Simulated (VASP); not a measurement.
# Cu (I4/mmm) in VASP: single point with PBEsol

Aim: the single point of Cu with PBEsol.

Program: VASP 6.6.1. These are calculated values, not measurements. Logs are shortened: lines on timing, memory, paths and dates and some standing lists are left out, and cuts for length are marked.

**1. The cell of the first run**

Symmetry: I4/mmm, No. 139, tetragonal system. Conventional cell: a = 2.368 Å, b = 2.368 Å, c = 3.712 Å, α = 90.00°, β = 90.00°, γ = 90.00°. Within 3.1 Å of Cu (site symmetry 4/mmm) lie 12 Cu at 2.37 to 2.50 Å.

**2. Single point, PBEsol (10.41 Å³/atom)**

INCAR

```
SYSTEM = Cu
  PREC = Accurate
  ENCUT = 520
  EDIFF = 1E-7
  ISMEAR = 0
  SIGMA = 0.15
  LREAL = .FALSE.
  LASPH = .TRUE.
  NELM = 60
  ALGO = Fast
  ISIF = 2
  LWAVE = .FALSE.
  LCHARG = .TRUE.
  GGA = PS
  LELF = .TRUE.
  LVHAR = .TRUE.
  NBANDS = 12
```

KPOINTS

```
Automatic mesh
0
G
  24 24 24
  0 0 0
```

POSCAR

```
Cu
1.0
    0.0000000000      1.6743235128      1.8559876139
    1.6743235128      0.0000000000      1.8559876139
    1.6743235128      1.6743235128      0.0000000000
Cu
1
Direct
    0.0000000000      0.0000000000      0.0000000000
```

Potentials or basis: VASP PAW PBE potentials, release 64 (Cu).

Run with:

```bash
> cat potpaw_PBE.64/Cu/POTCAR > POTCAR
> mpirun -np 1 vasp_std > vasp.out
```

OUTCAR:

```text
SYSTEM = Cu
   PREC = Accurate
   ENCUT = 520
   EDIFF = 1E-7
   ISMEAR = 0
   LREAL = .FALSE.
   LASPH = .TRUE.
   NELM = 60
   ISIF = 2
   GGA = PS

 ion  position               nearest neighbor table
   1  0.000  0.000  0.000-

  LATTYP: Found a body centered tetragonal cell.
 ALAT       =     2.3678510196
 C/A-ratio  =     1.5676557339

  Lattice vectors:

 A1 = (  -1.6743235128,   0.0000000000,   1.8559876139)
 A2 = (   1.6743235128,   0.0000000000,   1.8559876139)
 A3 = (   0.0000000000,   1.6743235128,  -1.8559876139)

Analysis of symmetry for initial positions (statically):
=====================================================================
 Subroutine PRICEL returns:
 Original cell was already a primitive cell.

 Routine SETGRP: Setting up the symmetry group for a
 body centered tetragonal supercell.

 Subroutine GETGRP returns: Found 16 space group operations
 (whereof 16 operations were pure point group operations)
 out of a pool of 16 trial point group operations.

The static configuration has the point symmetry D_4h.

Analysis of symmetry for dynamics (positions and initial velocities):
=====================================================================
 Subroutine PRICEL returns:
 Original cell was already a primitive cell.

 Routine SETGRP: Setting up the symmetry group for a
 body centered tetragonal supercell.

 Subroutine GETGRP returns: Found 16 space group operations
 (whereof 16 operations were pure point group operations)
 out of a pool of 16 trial point group operations.

The dynamic configuration has the point symmetry D_4h.

 Subroutine INISYM returns: Found 16 space group operations
 (whereof 16 operations are pure point group operations),
 and found     1 'primitive' translations

----------------------------------------------------------------------------------------

                                     Primitive cell

  volume of cell :      10.4060

  direct lattice vectors                    reciprocal lattice vectors
     0.000000000  1.674323513  1.855987614    -0.298628070  0.298628070  0.269398350
     1.674323513  0.000000000  1.855987614     0.298628070 -0.298628070  0.269398350
     1.674323513  1.674323513  0.000000000     0.298628070  0.298628070 -0.269398350

  length of vectors
     2.499609819  2.499609819  2.367851020     0.500932051  0.500932051  0.500932051

  position of ions in fractional coordinates (direct lattice)
     0.000000000  0.000000000  0.000000000

[... 83 lines left out ...]
   POTIM  = 0.5000    time-step for ionic-motion
   TEBEG  =    0.0;   TEEND  =   0.0 temperature during run
   PSTRESS=    0.0 pullay stress
   NELECT =      11.0000    total number of electrons
   NUPDOWN=      -1.0000    fix difference up-down
   EMIN   =  10.00;   EMAX   =-10.00  energy-range for DOS
   EFERMI =   0.00;   METHOD = LEGACY
   ISMEAR =     0;   SIGMA  =   0.15  broadening in eV -4-tet -1-fermi 0-gaus
   EFERMI_NEDOS =   21; number of points for ismear=-14 and -15
   IALGO  =     68    algorithm
   IMIX   =      4    mixing-type and parameters
     AMIX     =   0.40;   BMIX     =  1.00
     AMIX_MAG =   1.60;   BMIX_MAG =  1.00
  volume/ion in A,a.u.               =      10.41        70.22
  Fermi-wavevector in a.u.,A,eV,Ry     =   1.667674  3.151447 37.839653  2.781136
  Thomas-Fermi vector in A             =   2.753655
   LORBIT       =      0    0 simple, 1 ext, 2 COOP (PROOUT), +10 PAW based schemes
   GGA     = PS    functional components
   LHFCALC =     F    Hartree Fock is set to
   AEXX    =    0.0000 exact exchange contribution
   IVDW    =     0    specifies the selected vdW correction
   LEPSILON=     F    determine dielectric tensor
   LRPA    =     F    only Hartree local field effects (RPA)
 non-spin polarized calculation
 RMM-DIIS sequential band-by-band and
 Gauss-broadening in eV      SIGMA  =   0.15
  energy-cutoff  :      520.00
  volume of cell :       10.41
 maximum number of plane-waves:       293
   NGX =  9   NGY =  9   NGZ =  9

 number of electron      11.0000001 magnetization

 Free energy of the ion-electron system (eV)
  ---------------------------------------------------
  ext. energy  EPLUGINS =         0.00000000
  ---------------------------------------------------
  free energy    TOTEN  =        -4.23672309 eV

  energy without entropy =       -4.23360396  energy(sigma->0) =       -4.23516352

 E-fermi :   9.1138     XC(G=0): -13.6637

 val. band max:        9.1107022873   @ k =  -0.2917   0.2083   0.0417
 cond. band min:       9.1243998648   @ k =  -0.2917   0.2083   0.0000
 fundamental gap:      0.0136975775
 Fermi energy:         9.1138221864

 k-point     1 :       0.0000    0.0000    0.0000
  band No.  band energies     occupation
      1      -1.3241      2.00000
      2       5.2116      2.00000
      3       5.8600      2.00000
      4       5.8600      2.00000
      5       6.2745      2.00000
      6       6.9231      2.00000
      7      32.8760      0.00000
      8      35.7479      0.00000
      9      36.6455      0.00000
     10      36.6455      0.00000
     11      38.9586      0.00000
     12      38.9586      0.00000
[... 331 lines left out ...]
 k-point    24 :       0.4583    0.0417    0.0000
  band No.  band energies     occupation
      1       3.1768      2.00000
      2       5.2722      2.00000
      3       5.9245      2.00000
      4       6.7756      2.00000
      5       7.2099      2.00000
      6       7.7243      2.00000
      7      14.4786      0.00000
      8      28.7457      0.00000
      9      33.4214      0.00000
     10      33.9123      0.00000
     11      34.9573      0.00000
     12      38.9630      0.00000

 [... further k-points ...]

------------------------ aborting loop because EDIFF is reached ----------------------------------------

  FORCE on cell =-STRESS in cart. coord.  units (eV):
  Direction    XX          YY          ZZ          XY          YZ          ZX
  --------------------------------------------------------------------------------------
  -------------------------------------------------------------------------------------
  Total        1.5049943      1.5049943      0.7471163      0.0000000     -0.0000000     -0.0000000
  in kB      231.7189840    231.7189840    115.0310151      0.0000000     -0.0000000     -0.0000000
  external PRESSURE =     192.8229944 kB  Pullay stress =       0.0000000 kB

 VOLUME and BASIS-vectors are now :
 -----------------------------------------------------------------------------
  energy-cutoff  :      520.00
  volume of cell :       10.41
      direct lattice vectors                 reciprocal lattice vectors
     0.000000000  1.674323513  1.855987614    -0.298628070  0.298628070  0.269398350
     1.674323513  0.000000000  1.855987614     0.298628070 -0.298628070  0.269398350
     1.674323513  1.674323513  0.000000000     0.298628070  0.298628070 -0.269398350

 POSITION                                       TOTAL-FORCE (eV/Angst)
 -----------------------------------------------------------------------------------
      0.00000      0.00000      0.00000         0.000000      0.000000      0.000000
 -----------------------------------------------------------------------------------
    total drift:                               -0.000000     -0.000000      0.000000

  FREE ENERGIE OF THE ION-ELECTRON SYSTEM (eV)
  ---------------------------------------------------
  free  energy   TOTEN  =        -4.2367230865 eV

  energy  without entropy=       -4.2336039628  energy(sigma->0) =       -4.23516352
```

OSZICAR:

```text
N       E                     dE             d eps       ncg     rms          rms(c)
DAV:   1     0.407933390777E+02    0.40793E+02   -0.54131E+03 28908   0.160E+03
DAV:   2    -0.408760648377E+01   -0.44881E+02   -0.41278E+02 26288   0.208E+02
DAV:   3    -0.534203943137E+01   -0.12544E+01   -0.12477E+01 29804   0.393E+01
DAV:   4    -0.534919167946E+01   -0.71522E-02   -0.71513E-02 28480   0.261E+00
DAV:   5    -0.534925166201E+01   -0.59983E-04   -0.59981E-04 30096   0.243E-01    0.842E+00
RMM:   6    -0.454147914966E+01    0.80777E+00   -0.30966E+00 32031   0.326E+01    0.393E+00
RMM:   7    -0.425889215823E+01    0.28259E+00   -0.37988E-01 31922   0.108E+01    0.115E+00
RMM:   8    -0.423861119068E+01    0.20281E-01   -0.18018E-02 32883   0.138E+00    0.344E-01
RMM:   9    -0.423662260726E+01    0.19886E-02   -0.45972E-03 33098   0.133E+00    0.365E-02
RMM:  10    -0.423672043985E+01   -0.97833E-04   -0.62804E-04 34323   0.311E-01    0.140E-02
RMM:  11    -0.423672425066E+01   -0.38108E-05   -0.11235E-04 33756   0.186E-01    0.256E-02
RMM:  12    -0.423672215475E+01    0.20959E-05   -0.39598E-05 36710   0.767E-02    0.385E-03
RMM:  13    -0.423672300241E+01   -0.84766E-06   -0.66182E-06 33335   0.233E-02    0.287E-03
RMM:  14    -0.423672308653E+01   -0.84119E-07   -0.55895E-07 29051   0.909E-03
   1 F= -.42367231E+01 E0= -.42351635E+01  d E =-.311912E-02
```

Run time: 4.5 min. Hardware: 1 thread of Intel Xeon 8259CL, shared host; peak memory 0.24 GiB.

Results:

```yaml
Free_energy: -4.2367 eV
Pressure: 19.3 GPa
Band_gap_on_the_k_mesh: zero (an odd number of electrons rules out a gap without spin polarisation)
```

Levels at points of the mesh, in eV from the Fermi level:
```
           k point  band 3  band 4  band 5  band 6  band 7  band 8  band 9  band 10
(0.00, 0.00, 0.00)   -3.25   -3.25   -2.84   -2.19   23.76   26.63   27.53    27.53
(0.50, 0.00, 0.00)   -3.24   -1.90   -1.70   -1.43    4.44   20.07   24.41    25.08
(0.50, 0.50, 0.00)   -1.77   -1.66   -1.66   -0.16    6.16   15.83   15.83    20.40
(0.50, 0.00, 0.50)   -1.86   -1.84   -1.40    2.18    8.96   13.21   13.33    18.25
```

Caveat: the stress differs along the axes, from 12 to 23 GPa; the PAW data sets were made with another functional, which shifts forces and pressure a little.
